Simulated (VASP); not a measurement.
# BaZrO3 (Pm-3m) in VASP: single point with PBE+D3(BJ)

Aim: the single point of BaZrO3 with PBE+D3(BJ).

Everything below comes from runs of VASP 6.6.1. Logs are shortened: lines on timing, memory, paths and dates and some standing lists are left out, and cuts for length are marked.

**1. The cell of the first run**

It takes space group Pm-3m (No. 221, cubic). The conventional cell has a = 4.191 Å, b = 4.191 Å, c = 4.191 Å, α = 90.00°, β = 90.00°, γ = 90.00°. Ba (site symmetry m-3m) has 12 O at 2.96 Å and 8 Zr at 3.63 Å within 3.9 Å. Zr (site symmetry m-3m) has 6 O at 2.10 Å within 2.8 Å. Within 2.8 Å of O (site symmetry 4/mmm) lie 2 Zr at 2.10 Å.

**2. Single point, PBE+D3(BJ)**

INCAR

```
SYSTEM = BaZrO3
PREC = Accurate
ENCUT = 600
EDIFF = 1E-6
ISMEAR = 0
SIGMA = 0.01
LREAL = .False.
LASPH = .True.
NELM = 120
ALGO = Normal
ISIF = 2
LWAVE = .False.
LCHARG = .True.
GGA = PE
IVDW = 12
LELF = .True.
LVHAR = .True.
NBANDS = 28
GGA_COMPAT = .False.
```

KPOINTS

```
Automatic mesh
0
Gamma
  5 5 5
  0 0 0
```

POSCAR

```
BaZrO3
1.0
    4.1913400000      0.0000000000      0.0000000000
    0.0000000000      4.1913400000      0.0000000000
    0.0000000000      0.0000000000      4.1913400000
Ba Zr O
1 1 3
Direct
    0.0000000000      0.0000000000      0.0000000000
    0.5000000000      0.5000000000      0.5000000000
    0.0000000000      0.5000000000      0.5000000000
    0.5000000000      0.0000000000      0.5000000000
    0.5000000000      0.5000000000      0.0000000000
```

Potentials or basis: VASP PAW PBE potentials, release 64 (Ba_sv, Zr_sv, O).

The run is started by

```
> cat potpaw_PBE.64/Ba_sv/POTCAR potpaw_PBE.64/Zr_sv/POTCAR potpaw_PBE.64/O/POTCAR > POTCAR
> mpirun -np 1 vasp_std > vasp.out
```

OUTCAR:

```text
SYSTEM = BaZrO3
   PREC = Accurate
   ENCUT = 600
   EDIFF = 1E-6
   ISMEAR = 0
   LREAL = .False.
   LASPH = .True.
   NELM = 120
   ISIF = 2
   GGA = PE
   IVDW = 12
 IVDW          = 12

 ion  position               nearest neighbor table
   1  0.000  0.000  0.000-   3 2.96   4 2.96   5 2.96   3 2.96   4 2.96   3 2.96   5 2.96   3 2.96
                             4 2.96   5 2.96   4 2.96   5 2.96   2 3.63   2 3.63   2 3.63   2 3.63
   2  0.500  0.500  0.500-   3 2.10   4 2.10   5 2.10   5 2.10   4 2.10   3 2.10   1 3.63   1 3.63
                             1 3.63   1 3.63   1 3.63   1 3.63   1 3.63   1 3.63
   3  0.000  0.500  0.500-   2 2.10   2 2.10   1 2.96   1 2.96   1 2.96   1 2.96
   4  0.500  0.000  0.500-   2 2.10   2 2.10   1 2.96   1 2.96   1 2.96   1 2.96
   5  0.500  0.500  0.000-   2 2.10   2 2.10   1 2.96   1 2.96   1 2.96   1 2.96

  LATTYP: Found a simple cubic cell.
 ALAT       =     4.1913400000

  Lattice vectors:

 A1 = (   4.1913400000,   0.0000000000,   0.0000000000)
 A2 = (   0.0000000000,   4.1913400000,   0.0000000000)
 A3 = (   0.0000000000,   0.0000000000,   4.1913400000)

Analysis of symmetry for initial positions (statically):
=====================================================================
 Subroutine PRICEL returns:
 Original cell was already a primitive cell.

 Routine SETGRP: Setting up the symmetry group for a
 simple cubic supercell.

 Subroutine GETGRP returns: Found 48 space group operations
 (whereof 48 operations were pure point group operations)
 out of a pool of 48 trial point group operations.

The static configuration has the point symmetry O_h .

Analysis of symmetry for dynamics (positions and initial velocities):
=====================================================================
 Subroutine PRICEL returns:
 Original cell was already a primitive cell.

 Routine SETGRP: Setting up the symmetry group for a
 simple cubic supercell.

 Subroutine GETGRP returns: Found 48 space group operations
 (whereof 48 operations were pure point group operations)
 out of a pool of 48 trial point group operations.

The dynamic configuration has the point symmetry O_h .

 Subroutine INISYM returns: Found 48 space group operations
 (whereof 48 operations are pure point group operations),
 and found     1 'primitive' translations

----------------------------------------------------------------------------------------

                                     Primitive cell

  volume of cell :      73.6307

  direct lattice vectors                    reciprocal lattice vectors
     4.191340000  0.000000000  0.000000000     0.238587182  0.000000000  0.000000000
     0.000000000  4.191340000  0.000000000     0.000000000  0.238587182  0.000000000
     0.000000000  0.000000000  4.191340000     0.000000000  0.000000000  0.238587182

  length of vectors
     4.191340000  4.191340000  4.191340000     0.238587182  0.238587182  0.238587182

  position of ions in fractional coordinates (direct lattice)
     0.000000000  0.000000000  0.000000000
     0.500000000  0.500000000  0.500000000
     0.000000000  0.500000000  0.500000000
     0.500000000  0.000000000  0.500000000
     0.500000000  0.500000000  0.000000000

  ion indices of the primitive-cell ions
   primitive index   ion index
                 1           1
                 2           2
                 3           3
                 4           4
                 5           5

----------------------------------------------------------------------------------------

 KPOINTS: Automatic mesh

Automatic generation of k-mesh.
 Grid dimensions read from file:
 generate k-points for:    5    5    5

 Generating k-lattice:

  Cartesian coordinates                     Fractional coordinates (reciprocal lattice)
     0.047717436  0.000000000  0.000000000     0.200000000  0.000000000  0.000000000
     0.000000000  0.047717436  0.000000000     0.000000000  0.200000000  0.000000000
     0.000000000  0.000000000  0.047717436     0.000000000  0.000000000  0.200000000

  Length of vectors
     0.047717436  0.047717436  0.047717436

  Shift w.r.t. Gamma in fractional coordinates (k-lattice)
     0.000000000  0.000000000  0.000000000

 Subroutine IBZKPT returns following result:
 ===========================================

 Found     10 irreducible k-points:

 Following reciprocal coordinates:
            Coordinates               Weight
  0.000000  0.000000  0.000000      1.000000
  0.200000  0.000000  0.000000      6.000000
  0.400000  0.000000  0.000000      6.000000
  0.200000  0.200000  0.000000     12.000000
  0.400000  0.200000  0.000000     24.000000
  0.400000  0.400000  0.000000     12.000000
  0.200000  0.200000  0.200000      8.000000
  0.400000  0.200000  0.200000     24.000000
  0.400000  0.400000  0.200000     24.000000
  0.400000  0.400000  0.400000      8.000000
   k-points           NKPTS =     10   k-points in BZ     NKDIM =     10   number of bands    NBANDS=     28
   number of dos      NEDOS =    301   number of ions     NIONS =      5
   total plane-waves  NPLWV =  46656
   dimension x,y,z NGX =    36 NGY =   36 NGZ =   36
   dimension x,y,z NGXF=    72 NGYF=   72 NGZF=   72
   ions per type =               1   1   3
   NGX,Y,Z   is equivalent  to a cutoff of  14.28, 14.28, 14.28 a.u.
   NGXF,Y,Z  is equivalent  to a cutoff of  28.56, 28.56, 28.56 a.u.
 SYSTEM =  BaZrO3
   PREC   = accura    normal or accurate (medium, high low for compatibility)
   ISTART =      0    job   : 0-new  1-cont  2-samecut
   ICHARG =      2    charge: 1-file 2-atom 10-const
   ISPIN  =      1    spin polarized calculation?
   LNONCOLLINEAR =      F non collinear calculations
   LSORBIT =      F    spin-orbit coupling
   LASPH  =      T    aspherical Exc in radial PAW
   ENCUT  =  600.0 eV  44.10 Ry    6.64 a.u.   8.37  8.37  8.37*2*pi/ulx,y,z
   NELM   =    120;   NELMIN=  2; NELMDL= -5     # of ELM steps
   EDIFF  = 0.1E-05   stopping-criterion for ELM
   LREAL  =      F    real-space projection
   EDIFFG = 0.1E-04   stopping-criterion for IOM
   NSW    =      0    number of steps for IOM
   IBRION =     -1    ionic relax: 0-MD 1-quasi-New 2-CG
   NFREE  =      0    steps in history (QN), initial steepest desc. (CG)
   ISIF   =      2    stress and relaxation
   ISYM   =      2    0-nonsym 1-usesym 2-fastsym
   POTIM  = 0.5000    time-step for ionic-motion
   TEBEG  =    0.0;   TEEND  =   0.0 temperature during run
   PSTRESS=    0.0 pullay stress
   NELECT =      40.0000    total number of electrons
   NUPDOWN=      -1.0000    fix difference up-down
   EMIN   =  10.00;   EMAX   =-10.00  energy-range for DOS
   EFERMI =   0.00;   METHOD = LEGACY
   ISMEAR =     0;   SIGMA  =   0.01  broadening in eV -4-tet -1-fermi 0-gaus
   EFERMI_NEDOS =   21; number of points for ismear=-14 and -15
   IALGO  =     38    algorithm
   IMIX   =      4    mixing-type and parameters
     AMIX     =   0.40;   BMIX     =  1.00
     AMIX_MAG =   1.60;   BMIX_MAG =  1.00
  volume/ion in A,a.u.               =      14.73        99.38
  Fermi-wavevector in a.u.,A,eV,Ry     =   1.335802  2.524299 24.277770  1.784366
  Thomas-Fermi vector in A             =   2.464478
   LORBIT       =      0    0 simple, 1 ext, 2 COOP (PROOUT), +10 PAW based schemes
   GGA     = PE    functional components
   LHFCALC =     F    Hartree Fock is set to
   AEXX    =    0.0000 exact exchange contribution
   IVDW    =    12    specifies the selected vdW correction
   LEPSILON=     F    determine dielectric tensor
   LRPA    =     F    only Hartree local field effects (RPA)
 non-spin polarized calculation
 Gauss-broadening in eV      SIGMA  =   0.01
  energy-cutoff  :      600.00
  volume of cell :       73.63
 maximum number of plane-waves:      2517
 NGX is ok and might be reduce to    36
   NGX = 17   NGY = 17   NGZ = 17

 number of electron      40.0000010 magnetization

 Free energy of the ion-electron system (eV)
  ---------------------------------------------------
  ext. energy  EPLUGINS =         0.00000000
  ---------------------------------------------------
  free energy    TOTEN  =       -41.69240978 eV

  energy without entropy =      -41.69240978  energy(sigma->0) =      -41.69240978

 E-fermi :   3.7308     XC(G=0): -10.7711

 val. band max:        3.6840616649   @ k =   0.4000   0.4000   0.4000
 cond. band min:       6.9775916313   @ k =   0.0000   0.0000   0.0000
 fundamental gap:      3.2935299664
 Fermi energy:         3.7307526497

 k-point     1 :       0.0000    0.0000    0.0000
  band No.  band energies     occupation
      1     -43.2325      2.00000
      2     -21.5265      2.00000
      3     -21.3938      2.00000
      4     -21.3938      2.00000
      5     -21.3938      2.00000
      6     -12.5831      2.00000
[... 20 lines left out ...]
     27      11.2349      0.00000
     28      11.2349      0.00000

 k-point     2 :       0.2000    0.0000    0.0000
  band No.  band energies     occupation
      1     -43.2313      2.00000
      2     -21.6322      2.00000
      3     -21.3913      2.00000
      4     -21.3913      2.00000
      5     -21.3548      2.00000
      6     -12.6063      2.00000
[... 20 lines left out ...]
     27      11.2360      0.00000
     28      11.8643      0.00000

 k-point     3 :       0.4000    0.0000    0.0000
  band No.  band energies     occupation
      1     -43.2294      2.00000
      2     -21.7741      2.00000
      3     -21.3874      2.00000
      4     -21.3874      2.00000
      5     -21.3139      2.00000
      6     -12.7317      2.00000
[... 20 lines left out ...]
     27      11.2242      0.00000
     28      12.2172      0.00000

 k-point     4 :       0.2000    0.2000    0.0000
  band No.  band energies     occupation
      1     -43.2301      2.00000
      2     -21.6421      2.00000
      3     -21.4805      2.00000
      4     -21.3890      2.00000
      5     -21.3247      2.00000
      6     -12.5347      2.00000
[... 144 lines left out ...]
     27      11.6419      0.00000
     28      12.2732      0.00000

 k-point     9 :       0.4000    0.4000    0.2000
  band No.  band energies     occupation
      1     -43.2253      2.00000
      2     -21.6401      2.00000
      3     -21.6115      2.00000
      4     -21.4722      2.00000
      5     -21.3967      2.00000
      6     -12.1121      2.00000
[... 20 lines left out ...]
     27      11.7299      0.00000
     28      12.7316      0.00000

 k-point    10 :       0.4000    0.4000    0.4000
  band No.  band energies     occupation
      1     -43.2234      2.00000
      2     -21.6138      2.00000
      3     -21.6062      2.00000
      4     -21.6062      2.00000
      5     -21.4008      2.00000
      6     -11.5479      2.00000
[... 20 lines left out ...]
     27      12.5673      0.00000
     28      12.5673      0.00000

------------------------ aborting loop because EDIFF is reached ----------------------------------------

 Edisp (eV)   -1.22916

 E8    (eV) :    -0.5757

  FORCE on cell =-STRESS in cart. coord.  units (eV):
  Direction    XX          YY          ZZ          XY          YZ          ZX
  --------------------------------------------------------------------------------------
  -------------------------------------------------------------------------------------
  Total       1.01387     1.01387     1.01387    -0.00000    -0.00000     0.00000
  in kB      22.06140    22.06140    22.06140    -0.00000    -0.00000     0.00000
  external pressure =       22.06 kB  Pullay stress =        0.00 kB

 VOLUME and BASIS-vectors are now :
 -----------------------------------------------------------------------------
  energy-cutoff  :      600.00
  volume of cell :       73.63
      direct lattice vectors                 reciprocal lattice vectors
     4.191340000  0.000000000  0.000000000     0.238587182  0.000000000  0.000000000
     0.000000000  4.191340000  0.000000000     0.000000000  0.238587182  0.000000000
     0.000000000  0.000000000  4.191340000     0.000000000  0.000000000  0.238587182

 POSITION                                       TOTAL-FORCE (eV/Angst)
 -----------------------------------------------------------------------------------
      0.00000      0.00000      0.00000         0.000000      0.000000      0.000000
      2.09567      2.09567      2.09567         0.000000      0.000000      0.000000
      0.00000      2.09567      2.09567         0.000000      0.000000      0.000000
      2.09567      0.00000      2.09567         0.000000      0.000000      0.000000
      2.09567      2.09567      0.00000         0.000000      0.000000      0.000000
 -----------------------------------------------------------------------------------
    total drift:                                0.000000      0.000000      0.000000

  FREE ENERGIE OF THE ION-ELECTRON SYSTEM (eV)
  ---------------------------------------------------
  free  energy   TOTEN  =       -42.9215682685 eV

  energy  without entropy=      -42.9215682685  energy(sigma->0) =      -42.92156827
```

It took 31 s on 1 thread of Intel Xeon 8481C, shared host; peak memory 0.23 GiB.

What came out:

```yaml
Free_energy: -42.9216 eV
Pressure: 2.2 GPa
Band_gap_on_the_k_mesh: 3.29 eV (least direct gap 3.41 eV)
Dispersion_energy_per_atom: -0.246 eV
```

Levels at points of the mesh, in eV from the valence-band top:
```csv
k point,band 16,band 17,band 18,band 19,band 20,band 21,band 22,band 23,band 24,band 25
"(0.00, 0.00, 0.00)",-0.88,-0.88,-0.12,-0.12,-0.12,3.29,3.29,3.29,4.76,4.76
```

Caveat: three body term missing; spin-orbit coupling is left out, which moves the levels of the heavy elements; an odd mesh through Γ misses points on the zone boundary, where band edges can lie.
